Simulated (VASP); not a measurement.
# Cu4O (Pm-3m) in VASP: relaxation of cell and atoms with PBE

Aim: the relaxation of cell and atoms of Cu4O with PBE.

Program: VASP 6.6.1. These are calculated values, not measurements. Logs are shortened: lines on timing, memory, paths and dates and some standing lists are left out, and cuts for length are marked.

### Step 1. The cell of the first run

Symmetry: Pm-3m, No. 221, cubic system. The conventional cell has a = 4.362 Å, b = 4.362 Å, c = 4.362 Å, α = 90.00°, β = 90.00°, γ = 90.00°. Within 2.9 Å of Cu (site symmetry 4/mmm) lie 2 Cu at 2.18 Å. Cu (site symmetry m-3m) has 6 Cu at 2.18 Å within 2.9 Å. Within 4.1 Å of O (site symmetry m-3m) lie 20 Cu at 3.08 to 3.78 Å.

The cell was generated, and may not be a known phase.

### Step 2. Relaxation of cell and atoms, PBE

The input, INCAR:

```
SYSTEM = Cu4O
PREC = Accurate
ENCUT = 600
EDIFF = 1E-6
ISMEAR = 0
SIGMA = 0.01
LREAL = .FALSE.
LASPH = .TRUE.
NELM = 100
ALGO = Normal
ISIF = 3
LWAVE = .FALSE.
LCHARG = .FALSE.
GGA = PE
IBRION = 2
NSW = 100
EDIFFG = -0.01
```

The input, KPOINTS:

```
Automatic mesh
0
G
  8 8 8
  0 0 0
```

The input, POSCAR:

```
Cu4O
1.0
    4.3618272167      0.0000000000      0.0000000000
    0.0000000000      4.3618272167      0.0000000000
    0.0000000000      0.0000000000      4.3618272167
Cu O
4 1
Direct
    0.5000000000      0.0000000000      0.0000000000
    0.0000000000      0.5000000000      0.0000000000
    0.0000000000      0.0000000000      0.5000000000
    0.0000000000      0.0000000000      0.0000000000
    0.5000000000      0.5000000000      0.5000000000
```

Potentials or basis: VASP PAW PBE potentials, release 64 (Cu, O).

Command:

```
$ cat potpaw_PBE.64/Cu/POTCAR potpaw_PBE.64/O/POTCAR > POTCAR
$ mpirun -np 1 vasp_std > vasp.out
```

OUTCAR:

```text
SYSTEM = Cu4O
   PREC = Accurate
   ENCUT = 600
   EDIFF = 1E-6
   ISMEAR = 0
   LREAL = .FALSE.
   LASPH = .TRUE.
   NELM = 100
   ISIF = 3
   GGA = PE
   IBRION = 2
   NSW = 100
   EDIFFG = -0.01

 ion  position               nearest neighbor table
   1  0.500  0.000  0.000-   4 2.18   4 2.18
   2  0.000  0.500  0.000-   4 2.18   4 2.18
   3  0.000  0.000  0.500-   4 2.18   4 2.18
   4  0.000  0.000  0.000-   1 2.18   2 2.18   3 2.18   3 2.18   2 2.18   1 2.18
   5  0.500  0.500  0.500-

  LATTYP: Found a simple cubic cell.
 ALAT       =     4.3618272167

  Lattice vectors:

 A1 = (   4.3618272167,   0.0000000000,   0.0000000000)
 A2 = (   0.0000000000,   4.3618272167,   0.0000000000)
 A3 = (   0.0000000000,   0.0000000000,   4.3618272167)

Analysis of symmetry for initial positions (statically):
=====================================================================
 Subroutine PRICEL returns:
 Original cell was already a primitive cell.

 Routine SETGRP: Setting up the symmetry group for a
 simple cubic supercell.

 Subroutine GETGRP returns: Found 48 space group operations
 (whereof 48 operations were pure point group operations)
 out of a pool of 48 trial point group operations.

The static configuration has the point symmetry O_h .

Analysis of symmetry for dynamics (positions and initial velocities):
=====================================================================
 Subroutine PRICEL returns:
 Original cell was already a primitive cell.

 Routine SETGRP: Setting up the symmetry group for a
 simple cubic supercell.

 Subroutine GETGRP returns: Found 48 space group operations
 (whereof 48 operations were pure point group operations)
 out of a pool of 48 trial point group operations.

The dynamic configuration has the point symmetry O_h .

 Subroutine INISYM returns: Found 48 space group operations
 (whereof 48 operations are pure point group operations),
 and found     1 'primitive' translations

----------------------------------------------------------------------------------------

                                     Primitive cell

  volume of cell :      82.9861

  direct lattice vectors                    reciprocal lattice vectors
     4.361827217  0.000000000  0.000000000     0.229261718  0.000000000  0.000000000
     0.000000000  4.361827217  0.000000000     0.000000000  0.229261718  0.000000000
     0.000000000  0.000000000  4.361827217     0.000000000  0.000000000  0.229261718

  length of vectors
     4.361827217  4.361827217  4.361827217     0.229261718  0.229261718  0.229261718

  position of ions in fractional coordinates (direct lattice)
     0.500000000  0.000000000  0.000000000
     0.000000000  0.500000000  0.000000000
     0.000000000  0.000000000  0.500000000
     0.000000000  0.000000000  0.000000000
     0.500000000  0.500000000  0.500000000

  ion indices of the primitive-cell ions
   primitive index   ion index
                 1           1
                 2           2
                 3           3
                 4           4
                 5           5

----------------------------------------------------------------------------------------

 KPOINTS: Automatic mesh

Automatic generation of k-mesh.
 Grid dimensions read from file:
 generate k-points for:    8    8    8

 Generating k-lattice:

  Cartesian coordinates                     Fractional coordinates (reciprocal lattice)
     0.028657715  0.000000000  0.000000000     0.125000000  0.000000000  0.000000000
     0.000000000  0.028657715  0.000000000     0.000000000  0.125000000  0.000000000
     0.000000000  0.000000000  0.028657715     0.000000000  0.000000000  0.125000000

  Length of vectors
     0.028657715  0.028657715  0.028657715

  Shift w.r.t. Gamma in fractional coordinates (k-lattice)
     0.000000000  0.000000000  0.000000000

 Subroutine IBZKPT returns following result:
 ===========================================

 Found     35 irreducible k-points:

 Following reciprocal coordinates:
            Coordinates               Weight
  0.000000  0.000000  0.000000      1.000000
  0.125000  0.000000  0.000000      6.000000
  0.250000  0.000000  0.000000      6.000000
  0.375000  0.000000  0.000000      6.000000
  0.500000  0.000000  0.000000      3.000000
  0.125000  0.125000  0.000000     12.000000
[... 16 lines left out ...]
  0.375000  0.375000  0.125000     24.000000
  0.500000  0.375000  0.125000     24.000000
 [... further k-points ...]
   k-points           NKPTS =     35   k-points in BZ     NKDIM =     35   number of bands    NBANDS=     30
   number of dos      NEDOS =    301   number of ions     NIONS =      5
   total plane-waves  NPLWV =  46656
   dimension x,y,z NGX =    36 NGY =   36 NGZ =   36
   dimension x,y,z NGXF=    72 NGYF=   72 NGZF=   72
   ions per type =               4   1
   NGX,Y,Z   is equivalent  to a cutoff of  13.72, 13.72, 13.72 a.u.
   NGXF,Y,Z  is equivalent  to a cutoff of  27.44, 27.44, 27.44 a.u.
 SYSTEM =  Cu4O
   PREC   = accura    normal or accurate (medium, high low for compatibility)
   ISTART =      0    job   : 0-new  1-cont  2-samecut
   ICHARG =      2    charge: 1-file 2-atom 10-const
   ISPIN  =      1    spin polarized calculation?
   LNONCOLLINEAR =      F non collinear calculations
   LSORBIT =      F    spin-orbit coupling
   LASPH  =      T    aspherical Exc in radial PAW
   ENCUT  =  600.0 eV  44.10 Ry    6.64 a.u.   8.71  8.71  8.71*2*pi/ulx,y,z
   NELM   =    100;   NELMIN=  2; NELMDL= -5     # of ELM steps
   EDIFF  = 0.1E-05   stopping-criterion for ELM
   LREAL  =      F    real-space projection
   EDIFFG = -.1E-01   stopping-criterion for IOM
   NSW    =    100    number of steps for IOM
   IBRION =      2    ionic relax: 0-MD 1-quasi-New 2-CG
   NFREE  =      1    steps in history (QN), initial steepest desc. (CG)
   ISIF   =      3    stress and relaxation
   ISYM   =      2    0-nonsym 1-usesym 2-fastsym
   POTIM  = 0.5000    time-step for ionic-motion
   TEBEG  =    0.0;   TEEND  =   0.0 temperature during run
   PSTRESS=    0.0 pullay stress
   NELECT =      50.0000    total number of electrons
   NUPDOWN=      -1.0000    fix difference up-down
   EMIN   =  10.00;   EMAX   =-10.00  energy-range for DOS
   EFERMI =   0.00;   METHOD = LEGACY
   ISMEAR =     0;   SIGMA  =   0.01  broadening in eV -4-tet -1-fermi 0-gaus
   EFERMI_NEDOS =   21; number of points for ismear=-14 and -15
   IALGO  =     38    algorithm
   IMIX   =      4    mixing-type and parameters
     AMIX     =   0.40;   BMIX     =  1.00
     AMIX_MAG =   1.60;   BMIX_MAG =  1.00
  volume/ion in A,a.u.               =      16.60       112.00
  Fermi-wavevector in a.u.,A,eV,Ry     =   1.382706  2.612935 26.012634  1.911875
  Thomas-Fermi vector in A             =   2.507372
   LORBIT       =      0    0 simple, 1 ext, 2 COOP (PROOUT), +10 PAW based schemes
   GGA     = PE    functional components
   LHFCALC =     F    Hartree Fock is set to
   AEXX    =    0.0000 exact exchange contribution
   IVDW    =     0    specifies the selected vdW correction
   LEPSILON=     F    determine dielectric tensor
   LRPA    =     F    only Hartree local field effects (RPA)
 conjugate gradient relaxation of ions
 non-spin polarized calculation
 Gauss-broadening in eV      SIGMA  =   0.01
  energy-cutoff  :      600.00
  volume of cell :       82.99
 maximum number of plane-waves:      2800
 NGX is ok and might be reduce to    36

--------------------------------------- Ionic step        1  -------------------------------------------

 number of electron      49.9999967 magnetization

 Free energy of the ion-electron system (eV)
  ---------------------------------------------------
  ext. energy  EPLUGINS =         0.00000000
  ---------------------------------------------------
  free energy    TOTEN  =       -14.16778021 eV

  energy without entropy =      -14.16778021  energy(sigma->0) =      -14.16778021

------------------------ aborting loop because EDIFF is reached ----------------------------------------

  FORCE on cell =-STRESS in cart. coord.  units (eV):
  Direction    XX          YY          ZZ          XY          YZ          ZX
  --------------------------------------------------------------------------------------
  -------------------------------------------------------------------------------------
  Total        0.1412163      0.1412163      0.1412163      0.0000000      0.0000000     -0.0000000
  in kB        2.7264038      2.7264038      2.7264038      0.0000000      0.0000000     -0.0000000
  external PRESSURE =       2.7264038 kB  Pullay stress =       0.0000000 kB

 VOLUME and BASIS-vectors are now :
 -----------------------------------------------------------------------------
  energy-cutoff  :      600.00
  volume of cell :       82.99
      direct lattice vectors                 reciprocal lattice vectors
     4.361827217  0.000000000  0.000000000     0.229261718  0.000000000  0.000000000
     0.000000000  4.361827217  0.000000000     0.000000000  0.229261718  0.000000000
     0.000000000  0.000000000  4.361827217     0.000000000  0.000000000  0.229261718

 POSITION                                       TOTAL-FORCE (eV/Angst)
 -----------------------------------------------------------------------------------
      2.18091      0.00000      0.00000         0.000000      0.000000      0.000000
      0.00000      2.18091      0.00000         0.000000      0.000000      0.000000
      0.00000      0.00000      2.18091         0.000000      0.000000      0.000000
      0.00000      0.00000      0.00000         0.000000      0.000000      0.000000
      2.18091      2.18091      2.18091         0.000000      0.000000      0.000000
 -----------------------------------------------------------------------------------
    total drift:                                0.000000      0.000000     -0.000000

  FREE ENERGIE OF THE ION-ELECTRON SYSTEM (eV)
  ---------------------------------------------------
  free  energy   TOTEN  =       -14.1677802079 eV

  energy  without entropy=      -14.1677802079  energy(sigma->0) =      -14.16778021

--------------------------------------- Ionic step        2  -------------------------------------------

 number of electron      49.9999967 magnetization

 Free energy of the ion-electron system (eV)
  ---------------------------------------------------
  ext. energy  EPLUGINS =         0.00000000
  ---------------------------------------------------
  free energy    TOTEN  =       -14.16799167 eV

  energy without entropy =      -14.16799167  energy(sigma->0) =      -14.16799167

 E-fermi :   2.2317     XC(G=0): -10.1008

 val. band max:        2.1824213501   @ k =   0.5000   0.1250   0.1250
 cond. band min:       2.2783951811   @ k =   0.5000   0.1250   0.1250
 fundamental gap:      0.0959738310
 Fermi energy:         2.2316976508

 k-point     1 :       0.0000    0.0000    0.0000
  band No.  band energies     occupation
      1     -13.2195      2.00000
      2      -3.9903      2.00000
      3      -2.0123      2.00000
      4      -2.0123      2.00000
      5      -1.5756      2.00000
      6      -1.5756      2.00000
[... 22 lines left out ...]
     29       6.9959      0.00000
     30       6.9959      0.00000

 k-point     2 :       0.1250    0.0000    0.0000
  band No.  band energies     occupation
      1     -13.2156      2.00000
      2      -3.9152      2.00000
      3      -2.0084      2.00000
      4      -1.9504      2.00000
      5      -1.5711      2.00000
      6      -1.5370      2.00000
[... 718 lines left out ...]
 k-point    24 :       0.5000    0.3750    0.1250
  band No.  band energies     occupation
      1     -13.1745      2.00000
      2      -2.5784      2.00000
      3      -1.4482      2.00000
      4      -1.2001      2.00000
      5      -1.1573      2.00000
      6      -1.0370      2.00000
[... 22 lines left out ...]
     29       6.1279      0.00000
     30       8.8230      0.00000

 [... further k-points ...]

------------------------ aborting loop because EDIFF is reached ----------------------------------------

  FORCE on cell =-STRESS in cart. coord.  units (eV):
  Direction    XX          YY          ZZ          XY          YZ          ZX
  --------------------------------------------------------------------------------------
  -------------------------------------------------------------------------------------
  Total        0.0297463      0.0297463      0.0297463     -0.0000000      0.0000000     -0.0000000
  in kB        0.5719573      0.5719573      0.5719573     -0.0000000      0.0000000     -0.0000000
  external PRESSURE =       0.5719573 kB  Pullay stress =       0.0000000 kB

 VOLUME and BASIS-vectors are now :
 -----------------------------------------------------------------------------
  energy-cutoff  :      600.00
  volume of cell :       83.33
      direct lattice vectors                 reciprocal lattice vectors
     4.367770338  0.000000000 -0.000000000     0.228949767  0.000000000 -0.000000000
     0.000000000  4.367770338  0.000000000    -0.000000000  0.228949767 -0.000000000
     0.000000000  0.000000000  4.367770338     0.000000000 -0.000000000  0.228949767

 POSITION                                       TOTAL-FORCE (eV/Angst)
 -----------------------------------------------------------------------------------
      2.18389      0.00000     -0.00000        -0.000000     -0.000000      0.000000
      0.00000      2.18389      0.00000        -0.000000     -0.000000      0.000000
      0.00000      0.00000      2.18389         0.000000      0.000000      0.000000
      0.00000      0.00000      0.00000        -0.000000     -0.000000      0.000000
      2.18389      2.18389      2.18389         0.000000      0.000000      0.000000
 -----------------------------------------------------------------------------------
    total drift:                                0.000000      0.000000     -0.000000

  FREE ENERGIE OF THE ION-ELECTRON SYSTEM (eV)
  ---------------------------------------------------
  free  energy   TOTEN  =       -14.1679916687 eV

  energy  without entropy=      -14.1679916687  energy(sigma->0) =      -14.16799167

 reached required accuracy - stopping structural energy minimisation
```

Wall time 1.7 min (1 thread of AMD EPYC 9R45 (Zen 5), shared host); peak memory 0.23 GiB.

What came out:

- Free energy: -14.1680 eV
- Relaxed volume: 16.67 Å³/atom
- Relaxed cell: a = 4.368 Å, b = 4.368 Å, c = 4.368 Å, α = 90.00°, β = 90.00°, γ = 90.00°
- Space group after relaxing (to 0.1 Å): Pm-3m (No. 221)
- Energy gained by relaxing: 0.0 meV/atom
- Ionic steps: 2
- Pressure after relaxing: 0.1 GPa
- Band gap on the k mesh: 0.10 eV

Step by step:
```tsv
step	energy change (eV)	largest force (eV/Å)	pressure (GPa)	volume (Å³)
1	0.0000	0.0000	0.27	82.99
2	-0.0002	0.0000	0.06	83.33
```

Final structure:
```
Cu O
1.0
     4.36777    0.00000    0.00000
     0.00000    4.36777    0.00000
     0.00000    0.00000    4.36777
Cu O
4 1
Direct
  0.50000 0.00000 0.00000
  0.00000 0.50000 0.00000
  0.00000 0.00000 0.50000
  0.00000 0.00000 0.00000
  0.50000 0.50000 0.50000
```

A k mesh can miss the band edges.
